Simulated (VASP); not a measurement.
# Si16Ge (a cell with a defect) in VASP: a series of runs, part 2 of 2

VASP 6.6.1. The steps go on from the part before.

**4. Single point, PBE**

File INCAR:

```
  PREC = Accurate
  ENCUT = 520
  EDIFF = 1E-6
  ISMEAR = 0
  SIGMA = 0.02
  LREAL = Auto
  LASPH = True
  NELM = 80
  ALGO = Normal
  ISIF = 2
  LWAVE = False
  LCHARG = True
  GGA = PE
  LELF = True
  LVHAR = True
  NBANDS = 53
```

File KPOINTS:

```
Automatic mesh
0
Gamma
  2 2 2
```

File POSCAR:

```
Si16Ge
1.0
    0.0000000000      5.4300000000      5.4300000000
    5.4300000000      0.0000000000      5.4300000000
    5.4300000000      5.4300000000      0.0000000000
Si Ge
16 1
Direct
   -0.0006235727     -0.0004173112     -0.0075027624
    0.1356333333      0.1358106814      0.0934248619
    0.0110539595      0.0113160221      0.4668163904
    0.1173979742      0.1175931860      0.6217062615
   -0.0006265193      0.5092837937     -0.0076114180
    0.1125624309      0.6285944751      0.1309149171
   -0.0271670350      0.5087259669      0.5107802947
    0.1174385820      0.6439299263      0.6216380295
    0.5091324125     -0.0004097606     -0.0076906077
    0.6283528545      0.1129355433      0.1308198895
    0.5085479742     -0.0268140884      0.5107288214
    0.6437131676      0.1176711786      0.6215774401
    0.4876232965      0.4880034070      0.0366415285
    0.6282297422      0.6284319521      0.1307056169
    0.5081696133      0.5082160221      0.5107268877
    0.6097831492      0.6101739411      0.6701011971
    0.3551487109      0.3555604972      0.4338894107
```

Potentials or basis: VASP PAW PBE potentials, release 64 (Si, Ge_d).

Started as:

```
cat potpaw_PBE.64/Si/POTCAR potpaw_PBE.64/Ge_d/POTCAR > POTCAR
mpirun -np 1 vasp_std > vasp.out
```

OUTCAR:

```text
PREC = Accurate
   ENCUT = 520
   EDIFF = 1E-6
   ISMEAR = 0
   LREAL = Auto
   LASPH = True
   NELM = 80
   ISIF = 2
   GGA = PE

 ion  position               nearest neighbor table
   1  0.999  1.000  0.992-   4 2.33   6 2.33  10 2.33   2 2.35
   2  0.136  0.136  0.093-   3 2.34   1 2.35   5 2.35   9 2.35
   3  0.011  0.011  0.467-  12 2.31   8 2.31   4 2.31   2 2.34
   4  0.117  0.118  0.622-   3 2.31   1 2.33   7 2.46  11 2.46  17 2.61
   5  0.999  0.509  0.992-   8 2.33   6 2.33  14 2.33   2 2.35
   6  0.113  0.629  0.131-   1 2.33   5 2.33  13 2.36   7 2.38  17 2.97
   7  0.973  0.509  0.511-  16 2.29   6 2.38  17 2.42   8 2.45   4 2.46
   8  0.117  0.644  0.622-   3 2.31   5 2.33   7 2.45  15 2.45  17 2.61
   9  0.509  1.000  0.992-  12 2.33  10 2.33  14 2.33   2 2.35
  10  0.628  0.113  0.131-   1 2.33   9 2.33  13 2.36  11 2.38  17 2.97
  11  0.509  0.973  0.511-  16 2.29  10 2.38  17 2.42  12 2.45   4 2.46
  12  0.644  0.118  0.622-   3 2.31   9 2.33  11 2.45  15 2.45  17 2.61
  13  0.488  0.488  0.037-  16 2.30   6 2.36  10 2.36  14 2.36  17 2.49
  14  0.628  0.628  0.131-   5 2.33   9 2.33  13 2.36  15 2.38  17 2.97
  15  0.508  0.508  0.511-  16 2.29  14 2.38  17 2.42  12 2.45   8 2.45
  16  0.610  0.610  0.670-  15 2.29  11 2.29   7 2.29  13 2.30
  17  0.355  0.356  0.434-   7 2.42  11 2.42  15 2.42  13 2.49   4 2.61   8 2.61  12 2.61   6 2.97
                            10 2.97  14 2.97

  LATTYP: Found a face centered cubic cell.
 ALAT       =    10.8600000000

  Lattice vectors:

 A1 = (   0.0000000000,   5.4300000000,   5.4300000000)
 A2 = (   5.4300000000,   0.0000000000,   5.4300000000)
 A3 = (   5.4300000000,   5.4300000000,   0.0000000000)

Analysis of symmetry for initial positions (statically):
=====================================================================
 Subroutine PRICEL returns:
 Original cell was already a primitive cell.

 Routine SETGRP: Setting up the symmetry group for a
 face centered cubic supercell.

 Subroutine GETGRP returns: Found  1 space group operations
 (whereof  1 operations were pure point group operations)
 out of a pool of 48 trial point group operations.

The static configuration has the point symmetry C_1 .
[... 153 lines left out ...]
   AEXX    =    0.0000 exact exchange contribution
   IVDW    =     0    specifies the selected vdW correction
   LEPSILON=     F    determine dielectric tensor
   LRPA    =     F    only Hartree local field effects (RPA)
 non-spin polarized calculation
 Gauss-broadening in eV      SIGMA  =   0.02
  energy-cutoff  :      520.00
  volume of cell :      320.21
 maximum number of plane-waves:      8646
 NGX is ok and might be reduce to    60

 number of electron      78.0000002 magnetization

 Free energy of the ion-electron system (eV)
  ---------------------------------------------------
  ext. energy  EPLUGINS =         0.00000000
  ---------------------------------------------------
  free energy    TOTEN  =       -86.53305975 eV

  energy without entropy =      -86.52819442  energy(sigma->0) =      -86.53062708

 E-fermi :   6.9467     XC(G=0):  -9.7583

 val. band max:        6.7528810706   @ k =   0.0000   0.0000   0.0000
 cond. band min:       6.9563614053   @ k =   0.5000   0.0000   0.5000
 fundamental gap:      0.2034803347
 Fermi energy:         6.9467485377

 k-point     1 :       0.0000    0.0000    0.0000
  band No.  band energies     occupation
      1     -18.2150      2.00000
      2     -18.2116      2.00000
      3     -18.2114      2.00000
      4     -18.1971      2.00000
      5     -18.1967      2.00000
      6      -6.4783      2.00000
[... 421 lines left out ...]
     50      10.3306      0.00000
     51      10.4557      0.00000
 [bands above 51 left out]

------------------------ aborting loop because EDIFF is reached ----------------------------------------

  FORCE on cell =-STRESS in cart. coord.  units (eV):
  Direction    XX          YY          ZZ          XY          YZ          ZX
  --------------------------------------------------------------------------------------
  -------------------------------------------------------------------------------------
  Total       12.6282633     12.6369708     12.6150058     -0.7577002      0.7903140      0.8005584
  in kB       63.1865623     63.2301306     63.1202272     -3.7912158      3.9544018      4.0056603
  external PRESSURE =      63.1789734 kB  Pullay stress =       0.0000000 kB

 VOLUME and BASIS-vectors are now :
 -----------------------------------------------------------------------------
  energy-cutoff  :      520.00
  volume of cell :      320.21
      direct lattice vectors                 reciprocal lattice vectors
     0.000000000  5.430000000  5.430000000    -0.092081031  0.092081031  0.092081031
     5.430000000  0.000000000  5.430000000     0.092081031 -0.092081031  0.092081031
     5.430000000  5.430000000  0.000000000     0.092081031  0.092081031 -0.092081031

 POSITION                                       TOTAL-FORCE (eV/Angst)
 -----------------------------------------------------------------------------------
     10.81699     10.81587     10.85435         0.033240      0.033125     -0.017147
      1.24475      1.24379      1.47394         0.065005      0.065324     -0.064530
      2.59626      2.59484      0.12147         0.054271      0.055782     -0.054876
      4.01440      4.01334      1.27600         0.038542      0.037800     -0.008309
      8.15408     10.81527      8.19201         0.018506      0.033140     -0.032619
      4.12414      1.32208      4.02448        -0.007027      0.024143      0.006934
[... 9 lines left out ...]
      6.95189      6.94977      6.62437        -0.059192     -0.059188      0.059203
      4.28671      4.28448      3.85915        -0.209845     -0.209092      0.210471
 -----------------------------------------------------------------------------------
    total drift:                               -0.000013     -0.002873      0.001459

  FREE ENERGIE OF THE ION-ELECTRON SYSTEM (eV)
  ---------------------------------------------------
  free  energy   TOTEN  =       -86.5330597463 eV

  energy  without entropy=      -86.5281944234  energy(sigma->0) =      -86.53062708
```

stdout:

```text
POSCAR found type information on POSCAR SiGe
 POSCAR found :  2 types and      17 ions
 scaLAPACK will be used
 LDA part: xc-table for (Slater+PW92), standard interpolation
 POSCAR, INCAR and KPOINTS ok, starting setup
 FFT: planning ... GRIDC
 FFT: planning ... GRID_SOFT
 FFT: planning ... GRID
 WAVECAR not read
 entering main loop
```

It took 2.3 min on 1 thread of Intel Xeon 6975P-C (Granite Rapids), shared host; peak memory 0.48 GiB.

What came out:

```
Free energy            : -86.5331 eV
Pressure               : 6.3 GPa
Largest force          : 0.363 eV/Å
Band gap on the k mesh : zero (bands 39 and 40 overlap by 0.21 eV)
```

Forces in eV/Å, atoms in the order of the input:
```
Si   0.033  0.033 -0.017
Si   0.065  0.065 -0.065
Si   0.054  0.056 -0.055
Si   0.039  0.038 -0.008
Si   0.019  0.033 -0.033
Si  -0.007  0.024  0.007
Si  -0.004  0.069  0.004
Si   0.009  0.038 -0.039
Si   0.033  0.019 -0.033
Si   0.024 -0.008  0.007
Si   0.069 -0.005  0.005
Si   0.038  0.011 -0.040
Si  -0.089 -0.091  0.090
Si  -0.008 -0.008 -0.024
Si  -0.005 -0.005 -0.070
Si  -0.059 -0.059  0.059
Ge  -0.210 -0.209  0.210
```

Caveat: the k points lie up to 0.50 Å⁻¹ apart.

**5. The runs side by side**

| cell | gap on the mesh (eV) | pressure (GPa) | largest force (eV/Å) |
| --- | --- | --- | --- |
| as given, atomic positions A | none | 6.0 | 0.64 |
| as given, atomic positions B | 0.02 | 5.6 | 0.02 |
| as given, atomic positions C | none | 6.3 | 0.36 |

Alike in all rows: task single point; level PBE; potentials or basis VASP PAW PBE potentials, release 64 (Si, Ge_d); no spin polarisation; k mesh 2 × 2 × 2; cutoff (eV) 520; smearing gaussian 0.02 eV.

Caveats: all runs use coarse meshes.

Total energies depend on the potentials used, so only differences within one code and one set of settings carry meaning.

The gap in the log of VASP goes by the Fermi energy; the results here count the filled bands.